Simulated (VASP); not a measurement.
# ZrIn2Sb2 in VASP: further runs

Aim: see how the results for ZrIn2Sb2 move with the level of theory and the settings. Levels: PBEsol, PBEsol+U. Tasks: single point.

Everything below comes from runs of VASP 6.6.1. Logs are shortened: lines on timing, memory, paths and dates and some standing lists are left out, and cuts for length are marked.

## Step 1: The cell of the first run

The typed cell holds 5 atoms: a = 4.585 Å, b = 4.585 Å, c = 7.861 Å, α = 90.00°, β = 90.00°, γ = 60.00°.

## Step 2: Single point, PBEsol

The input, INCAR:

```
ALGO = Normal ; EDIFF = 1E-6
ENCUT = 500 ; GGA = PS
GGA_COMPAT = False ; ISIF = 2
ISMEAR = 0 ; LASPH = True
LCHARG = True ; LELF = True
LREAL = False ; LVHAR = True
LWAVE = False ; NBANDS = 32
NELM = 120 ; PREC = Accurate
SIGMA = 0.0279
```

The input, KPOINTS:

```
k-points
0
Gamma
  5 5 3
```

The input, POSCAR:

```
ZrIn2Sb2
1.0
    2.2923360000      3.9704370000      0.0000000000
   -2.2923360000      3.9704370000      0.0000000000
    0.0000000000      0.0000000000      7.8611830000
In Zr Sb
2 1 2
Direct
    0.3333000000      0.3334000000      0.6311000000
    0.6667000000      0.6666000000      0.3689000000
    0.0000000000      0.0000000000      0.0000000000
    0.3333000000      0.3334000000      0.2688000000
    0.6667000000      0.6666000000      0.7312000000
```

Potentials or basis: VASP PAW PBE potentials, release 64 (In_d, Zr_sv, Sb).

Command:

```bash
$ cat potpaw_PBE.64/In_d/POTCAR potpaw_PBE.64/Zr_sv/POTCAR potpaw_PBE.64/Sb/POTCAR > POTCAR
$ mpirun -np 1 vasp_std > vasp.out
```

OUTCAR:

```text
EDIFF = 1E-6
   ENCUT = 500
   GGA = PS
   ISIF = 2
   ISMEAR = 0
   LASPH = True
   LREAL = False
   NELM = 120
   PREC = Accurate

 ion  position               nearest neighbor table
   1  0.333  0.333  0.631-   5 2.76   5 2.76   5 2.76   4 2.85   2 3.35   2 3.35   2 3.36   3 3.93
                             3 3.93   3 3.93
   2  0.667  0.667  0.369-   4 2.76   4 2.76   4 2.76   5 2.85   1 3.35   1 3.35   1 3.36   3 3.93
                             3 3.93   3 3.93
   3  0.000  0.000  0.000-   5 3.39   4 3.39   5 3.39   4 3.39   5 3.39   4 3.39   2 3.93   1 3.93
                             2 3.93   1 3.93   1 3.93   2 3.93
   4  0.333  0.333  0.269-   2 2.76   2 2.76   2 2.76   1 2.85   3 3.39   3 3.39   3 3.39
   5  0.667  0.667  0.731-   1 2.76   1 2.76   1 2.76   2 2.85   3 3.39   3 3.39   3 3.39

  LATTYP: Found a hexagonal cell.
 ALAT       =     4.5846673061
 C/A-ratio  =     1.7146681482

  Lattice vectors:

 A1 = (   2.2923360000,  -3.9704370000,   0.0000000000)
 A2 = (   2.2923360000,   3.9704370000,   0.0000000000)
 A3 = (   0.0000000000,   0.0000000000,   7.8611830000)

Analysis of symmetry for initial positions (statically):
=====================================================================
 Subroutine PRICEL returns:
 Original cell was already a primitive cell.

 Routine SETGRP: Setting up the symmetry group for a
 hexagonal supercell.

 Subroutine GETGRP returns: Found  4 space group operations
 (whereof  4 operations were pure point group operations)
 out of a pool of 24 trial point group operations.

The static configuration has the point symmetry C_2h.

Analysis of symmetry for dynamics (positions and initial velocities):
=====================================================================
 Subroutine PRICEL returns:
 Original cell was already a primitive cell.

 Routine SETGRP: Setting up the symmetry group for a
 hexagonal supercell.

 Subroutine GETGRP returns: Found  4 space group operations
 (whereof  4 operations were pure point group operations)
 out of a pool of 24 trial point group operations.

The dynamic configuration has the point symmetry C_2h.

 Subroutine INISYM returns: Found  4 space group operations
 (whereof  4 operations are pure point group operations),
 and found     1 'primitive' translations

----------------------------------------------------------------------------------------

                                     Primitive cell

  volume of cell :     143.0983

  direct lattice vectors                    reciprocal lattice vectors
     2.292336000  3.970437000  0.000000000     0.218118112  0.125930722  0.000000000
    -2.292336000  3.970437000  0.000000000    -0.218118112  0.125930722  0.000000000
     0.000000000  0.000000000  7.861183000     0.000000000  0.000000000  0.127207317

  length of vectors
     4.584667306  4.584667306  7.861183000     0.251861187  0.251861187  0.127207317

  position of ions in fractional coordinates (direct lattice)
     0.333300000  0.333400000  0.631100000
     0.666700000  0.666600000  0.368900000
     0.000000000  0.000000000  0.000000000
     0.333300000  0.333400000  0.268800000
     0.666700000  0.666600000  0.731200000

  ion indices of the primitive-cell ions
   primitive index   ion index
                 1           1
                 2           2
                 3           3
                 4           4
                 5           5

----------------------------------------------------------------------------------------

 KPOINTS: k-points

Automatic generation of k-mesh.
 Grid dimensions read from file:
 generate k-points for:    5    5    3

 Generating k-lattice:

  Cartesian coordinates                     Fractional coordinates (reciprocal lattice)
     0.043623622  0.025186144  0.000000000     0.200000000  0.000000000  0.000000000
    -0.043623622  0.025186144  0.000000000     0.000000000  0.200000000  0.000000000
     0.000000000  0.000000000  0.042402439     0.000000000  0.000000000  0.333333333

  Length of vectors
     0.050372237  0.050372237  0.042402439

  Shift w.r.t. Gamma in fractional coordinates (k-lattice)
     0.000000000  0.000000000  0.000000000

 Subroutine IBZKPT returns following result:
 ===========================================

 Found     24 irreducible k-points:

 Following reciprocal coordinates:
            Coordinates               Weight
  0.000000  0.000000  0.000000      1.000000
  0.200000 -0.000000  0.000000      4.000000
 -0.000000  0.200000  0.000000      2.000000
  0.400000  0.000000  0.000000      4.000000
  0.000000  0.400000  0.000000      2.000000
  0.400000  0.200000  0.000000      2.000000
[... 16 lines left out ...]
 -0.200000  0.400000  0.333333      4.000000
  0.400000 -0.200000  0.333333      4.000000
   k-points           NKPTS =     24   k-points in BZ     NKDIM =     24   number of bands    NBANDS=     32
   number of dos      NEDOS =    301   number of ions     NIONS =      5
   total plane-waves  NPLWV =  77760
   dimension x,y,z NGX =    36 NGY =   36 NGZ =   60
   dimension x,y,z NGXF=    72 NGYF=   72 NGZF=  120
   ions per type =               2   1   2
   NGX,Y,Z   is equivalent  to a cutoff of  13.05, 13.05, 12.69 a.u.
   NGXF,Y,Z  is equivalent  to a cutoff of  26.11, 26.11, 25.38 a.u.
 SYSTEM =  unknown system
   PREC   = accura    normal or accurate (medium, high low for compatibility)
   ISTART =      0    job   : 0-new  1-cont  2-samecut
   ICHARG =      2    charge: 1-file 2-atom 10-const
   ISPIN  =      1    spin polarized calculation?
   LNONCOLLINEAR =      F non collinear calculations
   LSORBIT =      F    spin-orbit coupling
   LASPH  =      T    aspherical Exc in radial PAW
   ENCUT  =  500.0 eV  36.75 Ry    6.06 a.u.   8.36  8.36 14.33*2*pi/ulx,y,z
   NELM   =    120;   NELMIN=  2; NELMDL= -5     # of ELM steps
   EDIFF  = 0.1E-05   stopping-criterion for ELM
   LREAL  =      F    real-space projection
   EDIFFG = 0.1E-04   stopping-criterion for IOM
   NSW    =      0    number of steps for IOM
   IBRION =     -1    ionic relax: 0-MD 1-quasi-New 2-CG
   NFREE  =      0    steps in history (QN), initial steepest desc. (CG)
   ISIF   =      2    stress and relaxation
   ISYM   =      2    0-nonsym 1-usesym 2-fastsym
   POTIM  = 0.5000    time-step for ionic-motion
   TEBEG  =    0.0;   TEEND  =   0.0 temperature during run
   PSTRESS=    0.0 pullay stress
   NELECT =      48.0000    total number of electrons
   NUPDOWN=      -1.0000    fix difference up-down
   EMIN   =  10.00;   EMAX   =-10.00  energy-range for DOS
   EFERMI =   0.00;   METHOD = LEGACY
   ISMEAR =     0;   SIGMA  =   0.03  broadening in eV -4-tet -1-fermi 0-gaus
   EFERMI_NEDOS =   21; number of points for ismear=-14 and -15
   IALGO  =     38    algorithm
   IMIX   =      4    mixing-type and parameters
     AMIX     =   0.40;   BMIX     =  1.00
     AMIX_MAG =   1.60;   BMIX_MAG =  1.00
  volume/ion in A,a.u.               =      28.62       193.14
  Fermi-wavevector in a.u.,A,eV,Ry     =   1.137480  2.149525 17.604043  1.293861
  Thomas-Fermi vector in A             =   2.274185
   LORBIT       =      0    0 simple, 1 ext, 2 COOP (PROOUT), +10 PAW based schemes
   GGA     = PS    functional components
   LHFCALC =     F    Hartree Fock is set to
   AEXX    =    0.0000 exact exchange contribution
   IVDW    =     0    specifies the selected vdW correction
   LEPSILON=     F    determine dielectric tensor
   LRPA    =     F    only Hartree local field effects (RPA)
 non-spin polarized calculation
 Gauss-broadening in eV      SIGMA  =   0.03
  energy-cutoff  :      500.00
  volume of cell :      143.10
 maximum number of plane-waves:      3683
 NGX is ok and might be reduce to    36

 number of electron      47.9999996 magnetization

 Free energy of the ion-electron system (eV)
  ---------------------------------------------------
  ext. energy  EPLUGINS =         0.00000000
  ---------------------------------------------------
  free energy    TOTEN  =       -21.75922651 eV

  energy without entropy =      -21.75727742  energy(sigma->0) =      -21.75825196

 E-fermi :   7.3510     XC(G=0):  -9.8892

 val. band max:        7.3047295141   @ k =  -0.4000   0.2000   0.0000
 cond. band min:       7.3587013920   @ k =   0.0000   0.0000   0.3333
 fundamental gap:      0.0539718779
 Fermi energy:         7.3510355086

 k-point     1 :       0.0000    0.0000    0.0000
  band No.  band energies     occupation
      1     -42.8447      2.00000
      2     -20.8254      2.00000
      3     -20.8252      2.00000
      4     -20.8182      2.00000
      5      -7.8821      2.00000
      6      -7.7729      2.00000
[... 24 lines left out ...]
     31       9.3465      0.00000
     32       9.9266      0.00000

 k-point     2 :       0.2000   -0.0000    0.0000
  band No.  band energies     occupation
      1     -42.8446      2.00000
      2     -20.8304      2.00000
      3     -20.8265      2.00000
      4     -20.8173      2.00000
      5      -7.8797      2.00000
      6      -7.7873      2.00000
[... 24 lines left out ...]
     31       9.9286      0.00000
     32      10.5741      0.00000

 k-point     3 :      -0.0000    0.2000    0.0000
  band No.  band energies     occupation
      1     -42.8446      2.00000
      2     -20.8303      2.00000
      3     -20.8267      2.00000
      4     -20.8173      2.00000
      5      -7.8799      2.00000
      6      -7.7871      2.00000
[... 24 lines left out ...]
     31       9.9280      0.00000
     32      10.5749      0.00000

 k-point     4 :       0.4000    0.0000    0.0000
  band No.  band energies     occupation
      1     -42.8443      2.00000
      2     -20.8387      2.00000
      3     -20.8286      2.00000
      4     -20.8158      2.00000
      5      -7.8924      2.00000
      6      -7.7824      2.00000
[... 654 lines left out ...]
     31       9.6831      0.00000
     32      11.1714      0.00000

 k-point    23 :      -0.2000    0.4000    0.3333
  band No.  band energies     occupation
      1     -42.8442      2.00000
      2     -20.8383      2.00000
      3     -20.8322      2.00000
      4     -20.8153      2.00000
      5      -7.8703      2.00000
      6      -7.8102      2.00000
[... 24 lines left out ...]
     31       9.6832      0.00000
     32      11.1714      0.00000

 k-point    24 :       0.4000   -0.2000    0.3333
  band No.  band energies     occupation
      1     -42.8442      2.00000
      2     -20.8384      2.00000
      3     -20.8321      2.00000
      4     -20.8153      2.00000
      5      -7.8701      2.00000
      6      -7.8103      2.00000
[... 24 lines left out ...]
     31       9.6830      0.00000
     32      11.1720      0.00000

------------------------ aborting loop because EDIFF is reached ----------------------------------------

  FORCE on cell =-STRESS in cart. coord.  units (eV):
  Direction    XX          YY          ZZ          XY          YZ          ZX
  --------------------------------------------------------------------------------------
  -------------------------------------------------------------------------------------
  Total        2.6716425      2.6827288      1.4511170      0.0096074      0.0024042     -0.0041643
  in kB       29.9126188     30.0367451     16.2471998      0.1075674      0.0269188     -0.0466248
  external PRESSURE =      25.3988546 kB  Pullay stress =       0.0000000 kB

 VOLUME and BASIS-vectors are now :
 -----------------------------------------------------------------------------
  energy-cutoff  :      500.00
  volume of cell :      143.10
      direct lattice vectors                 reciprocal lattice vectors
     2.292336000  3.970437000  0.000000000     0.218118112  0.125930722  0.000000000
    -2.292336000  3.970437000  0.000000000    -0.218118112  0.125930722  0.000000000
     0.000000000  0.000000000  7.861183000     0.000000000  0.000000000  0.127207317

 POSITION                                       TOTAL-FORCE (eV/Angst)
 -----------------------------------------------------------------------------------
     -0.00023      2.64709      4.96119         0.003410     -0.001969      0.812356
      0.00023      5.29378      2.89999        -0.003410      0.001969     -0.812356
      0.00000      0.00000      0.00000        -0.000000      0.000000     -0.000000
     -0.00023      2.64709      2.11309         0.003096     -0.001788     -3.042147
      0.00023      5.29378      5.74810        -0.003096      0.001788      3.042147
 -----------------------------------------------------------------------------------
    total drift:                                0.000000      0.000000      0.000000

  FREE ENERGIE OF THE ION-ELECTRON SYSTEM (eV)
  ---------------------------------------------------
  free  energy   TOTEN  =       -21.7592265080 eV

  energy  without entropy=      -21.7572774196  energy(sigma->0) =      -21.75825196
```

Wall time 3.9 min (1 thread of Intel Xeon (Emerald Rapids), shared host); peak memory 0.32 GiB.

What came out:

* Free energy: -21.7592 eV
* Pressure: 2.5 GPa
* Largest force: 3.042 eV/Å
* Band gap on the k mesh: zero (bands 24 and 25 overlap by 0.59 eV)

Forces in eV/Å, atoms in the order of the input:
```
In   0.003 -0.002  0.812
In  -0.003  0.002 -0.812
Zr   0.000  0.000  0.000
Sb   0.003 -0.002 -3.042
Sb  -0.003  0.002  3.042
```

Caveat: the PAW data sets were made with another functional, which shifts forces and pressure a little; spin-orbit coupling is left out, which moves the levels of the heavy elements.

## Step 3: Single point, PBEsol+U

The input, INCAR:

```
SYSTEM = ZrIn2Sb2
  PREC = Accurate
  ENCUT = 500
  EDIFF = 1E-6
  ISMEAR = 0
  SIGMA = 0.0279
  LREAL = .False.
  LASPH = .True.
  NELM = 200
  ALGO = Normal
  ISIF = 2
  LWAVE = .False.
  LCHARG = .True.
  LMAXMIX = 4
  LDAU = .True.
  LDAUTYPE = 2
  LDAUL = -1 2 -1
  LDAUU = 0 5 0
  LDAUJ = 0 0 0
  LDAUPRINT = 1
  GGA = PS
  LELF = .True.
  LVHAR = .True.
  NBANDS = 32
  GGA_COMPAT = .False.
```

The input, KPOINTS:

```
regular mesh
0
Gamma
  5 5 3
  0 0 0
```

POSCAR is that of step 2.

Potentials or basis: VASP PAW PBE potentials, release 64 (In_d, Zr_sv, Sb).

Command:

```bash
$ cat potpaw_PBE.64/In_d/POTCAR potpaw_PBE.64/Zr_sv/POTCAR potpaw_PBE.64/Sb/POTCAR > POTCAR
$ mpirun -np 1 vasp_std > vasp.out
```

Wall time 3.6 min (1 thread of Intel Xeon (Emerald Rapids), shared host); peak memory 0.32 GiB.

It converged, with:

| Quantity | Value |
| --- | --- |
| Free energy | -18.8099 eV |
| Pressure | 3.6 GPa |
| Largest force | 3.014 eV/Å |
| Band gap on the k mesh | zero (bands 24 and 25 overlap by 0.73 eV) |

Forces in eV/Å, atoms in the order of the input:
```
In   0.004 -0.002  0.725
In  -0.004  0.002 -0.725
Zr   0.000  0.000  0.000
Sb   0.003 -0.002 -3.014
Sb  -0.003  0.002  3.014
```

Stress tensor (GPa, compression positive):
```
 3.82  0.01 -0.01
 0.01  3.84  0.00
-0.01  0.00  3.11
```

Levels at points of the mesh, in eV from the Fermi level:
```tsv
k point	band 22	band 23	band 24	band 25	band 26	band 27
(0.00, 0.00, 0.00)	-1.06	-1.06	-0.86	-0.28	0.13	0.13
```

Eigenvalues of the final occupation matrices:
| site | spin | trace | eigenvalues |
| --- | --- | --- | --- |
| site 3 d | 1 | 0.60 | 0.09 0.09 0.14 0.14 0.15 |
| site 3 d | 2 | 0.60 | 0.09 0.09 0.14 0.14 0.15 |

Caveat: the cell stands under pressure; the PAW data sets were made with another functional, which shifts forces and pressure a little; spin-orbit coupling is left out, which moves the levels of the heavy elements; U without spin polarisation on a metal has little footing; the U is typed as a test and isn't derived for this compound.

The gap in the log of VASP goes by the Fermi energy; the results here count the filled bands.